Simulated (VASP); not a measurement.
A run of VASP 6.6.1:

The input POSCAR:

```
Al5HO8
1.0
    5.6153000000      0.0000000000      0.0000000000
   -2.8076500000      4.8629924499      0.0000000000
    0.0000000000      0.0000000000      8.8249000000
Al H O
10 2 16
Direct
    0.1657467893      0.3314935787      0.3646697154
    0.6685064213      0.8342532107      0.3646697154
    0.1657467893      0.8342532107      0.3646697154
    0.3314935787      0.1657467893      0.8646697154
    0.8342532107      0.6685064213      0.8646697154
    0.8342532107      0.1657467893      0.8646697154
    0.6666666667      0.3333333333      0.1582959985
    0.3333333333      0.6666666667      0.6582959985
    0.3333333333      0.6666666667      0.0461817057
    0.6666666667      0.3333333333      0.5461817057
    0.0000000000      0.0000000000      0.0961054409
    0.0000000000      0.0000000000      0.5961054409
    0.0000000000      0.0000000000      0.9841194171
    0.0000000000      0.0000000000      0.4841194171
    0.5145347868      0.0290695735      0.0002697018
    0.9709304265      0.4854652132      0.0002697018
    0.5145347868      0.4854652132      0.0002697018
    0.0290695735      0.5145347868      0.5002697018
    0.4854652132      0.9709304265      0.5002697018
    0.4854652132      0.5145347868      0.5002697018
    0.3316279720      0.1658139860      0.2617326800
    0.8341860140      0.1658139860      0.2617326800
    0.8341860140      0.6683720280      0.2617326800
    0.1658139860      0.3316279720      0.7617326800
    0.1658139860      0.8341860140      0.7617326800
    0.6683720280      0.8341860140      0.7617326800
    0.3333333333      0.6666666667      0.2532911463
    0.6666666667      0.3333333333      0.7532911463
```

Contents of INCAR.step1:

```
SYSTEM = Al5HO8
  ALGO = Normal
  EDIFF = 1E-5
  ENCUT = 910
  GGA = PE
  GGA_COMPAT = .False.
  ISMEAR = -1
  LASPH = .True.
  LCHARG = .False.
  LREAL = Auto
  LWAVE = .True.
  NBANDS = 84
  NELM = 120
  PREC = Accurate
  SIGMA = 0.02
```

File INCAR.step2:

```
SYSTEM = Al5HO8
  ALGO = Normal
  EDIFF = 1E-7
  ENCUT = 910
  GGA_COMPAT = .False.
  ISIF = 2
  ISMEAR = -1
  ISTART = 1
  LASPH = .True.
  LCHARG = .False.
  LEFG = .True.
  LMIXTAU = .True.
  LREAL = Auto
  LWAVE = .False.
  METAGGA = R2SCAN
  NBANDS = 84
  NELM = 120
  PREC = Accurate
  SIGMA = 0.02
```

The input KPOINTS:

```
k-points
0
Gamma
  5 5 3
  0 0 0
```

Potentials or basis: VASP PAW PBE potentials, release 64 (Al, H_h, O_h).

The run is started by

```bash
$ cat potpaw_PBE.64/Al/POTCAR potpaw_PBE.64/H_h/POTCAR potpaw_PBE.64/O_h/POTCAR > POTCAR
$ cp INCAR.step1 INCAR
$ mpirun -np 1 vasp_std > vasp.out
$ cp INCAR.step2 INCAR
$ mpirun -np 1 vasp_std > vasp.out
```

Hardware: 1 thread of Intel(R) Xeon(R) 6975P-C (Granite Rapids) (shared host).

**Question.** Estimate the wall time of this run.

**Answer.** Run time: 32 min on 1 thread of Intel(R) Xeon(R) 6975P-C (Granite Rapids) (shared host), peak memory 0.82 GiB. Counts: k points 10.
